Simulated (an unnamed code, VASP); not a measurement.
**Two plane-wave programs on Sr2I**

INCAR

```
ALGO = Normal ; EDIFF = 1E-6
ENCUT = 520 ; GGA = PE
ISIF = 2 ; ISMEAR = 0
LASPH = True ; LCHARG = True
LELF = True ; LREAL = False
LVHAR = True ; LWAVE = False
NBANDS = 36 ; NELM = 80
PREC = Accurate ; SIGMA = 0.2
```

File KPOINTS:

```
k-points
0
Gamma
  6 6 2
```

POSCAR

```
Sr2I
1.0
    4.3349792993      0.0000000000      0.0000000000
   -2.1674896496      3.7542021981      0.0000000000
    0.0000000000      0.0000000000     16.8944746468
Sr I
4 2
Direct
    0.3333333333      0.6666666667      0.4006826871
    0.3333333333      0.6666666667      0.9006826871
    0.6666666667      0.3333333333      0.0993173129
    0.6666666667      0.3333333333      0.5993173129
    0.0000000000      0.0000000000      0.2500000000
    1.0000000000      0.0000000000      0.7500000000
```

Input for the unnamed code:

```yaml
crystal:
  lattice:
    - [4.3349792993, 0.0, 0.0]
    - [-2.1674896496, 3.7542021981, 0.0]
    - [0.0, 0.0, 16.8944746468]
  atoms:
    - { symbol: Sr, position: [0.3333333333, 0.6666666667, 0.4006826871] }
    - { symbol: Sr, position: [0.3333333333, 0.6666666667, 0.9006826871] }
    - { symbol: Sr, position: [0.6666666667, 0.3333333333, 0.0993173129] }
    - { symbol: Sr, position: [0.6666666667, 0.3333333333, 0.5993173129] }
    - { symbol: I, position: [0.0, 0.0, 0.25] }
    - { symbol: I, position: [1.0, 0.0, 0.75] }
basis:
  ecutwfc: 420
kpoints:
  mp_grid: { grid: [6, 6, 2] }
hamiltonian:
  xc: pbe
scf:
  occupations: { method: gaussian, width: 0.2 }
  lower_state_search: "off"
output:
  forces: true
  stress: true
  eigenvalues: true
```

Alike in both runs: task single point; functional PBE; k mesh 6 × 6 × 2; occupations gaussian, width 0.2 eV; no spin polarisation.

|  | VASP | unnamed code |
| --- | --- | --- |
| version | VASP 6.6.1 | unnamed code |
| potentials or method | VASP PAW PBE potentials, release 64 (Sr_sv, I) | scalar-relativistic, plane waves, PAW |
| plane-wave cutoff (eV) | 520 | 420 |
| valence electrons in the cell | 54 | 74 |

```tsv
	VASP	unnamed code	unnamed code less VASP
gap on the k mesh at the Fermi level (eV)	none	none	-
pressure (GPa)	0.0	0.0	-0.02
traceless stress, the component that is largest in VASP (GPa)	-0.05	-0.05	-0.004
rms of the force components (eV/Å)	0.006	0.007	+0.0012
```

Atom by atom the forces differ by 0.001 eV/Å (rms over components). A gap of «none» marks a metal or a gap that the smearing closes. VASP's potentials hold 54 valence electrons a cell and the unnamed code's 74, so a difference there can come from the potentials and not from the codes.

Neither program's run includes spin-orbit coupling.

Run times:

|  | unnamed code | VASP |
| --- | --- | --- |
| wall time | 9.8 s | not given |
| run on | 1 thread | 1 core |
| processor | Arm Neoverse V2 | Intel Xeon Platinum 8375C (Ice Lake) |
| launch command | `dft run input.yaml --threads 1 --pin off --max-ram 2048MiB --backend cpu --events-out ev --progress --plain --runs-dir out` | `mpirun -np 1 vasp_std > vasp.out` |

Each time is that of a single run on a shared host, so it is rough. A time includes anything else that the run computed. The unnamed code was a development build. These times show the scale of the cost.
